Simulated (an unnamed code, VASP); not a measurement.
One calculation of GaP, two programs

```
Ga P
1.0
     0.02385    2.72525    2.72525
     2.72525    0.02385    2.72525
     2.74910    2.74910    0.00000
Ga P
1 1
Cartesian
  0.0000 0.0000 0.0000
  4.1236 4.1236 4.0879
```

Change from the starting cell: strain +0.0175 x Voigt [0, 0, 0, 0, 0, 1], atoms carried along.

Alike in both runs: task single point; functional r2SCAN; k mesh 8 × 8 × 8; occupations gaussian, width 0.05 eV; no spin polarisation.

|  | VASP | unnamed code |
| --- | --- | --- |
| version | VASP 6.6.1 | unnamed code |
| potentials or method | VASP PAW PBE potentials, release 64 (Ga_d, P) | scalar-relativistic, plane waves, PAW |
| plane-wave cutoff (eV) | 520 | 500 |
| valence electrons in the cell | 18 | 18 |

```tsv
	VASP	unnamed code	unnamed code less VASP
gap on the k mesh at the Fermi level (eV)	1.83	1.82	-0.005
least direct gap on the mesh (eV)	2.30	2.32	+0.022
pressure (GPa)	0.0	0.1	+0.06
traceless stress, the component that is largest in VASP (GPa)	-1.67	-1.65	+0.014
rms of the force components (eV/Å)	0.074	0.075	+0.0009
```

VASP's potentials were made for PBE, not for r2SCAN. Atom by atom the forces differ by 0.001 eV/Å (rms over components).

How long it took:

- unnamed code: 11 s of wall time on 1 thread of an Arm Neoverse V2, started by `dft run input.yaml --threads 1 --pin off --max-ram 2560MiB --backend cpu --events-out ev --progress --plain --runs-dir out`.

Each time is that of a single run on a host shared with other jobs, which can slow it. A time includes anything else that the run computed. The unnamed code was a development build.
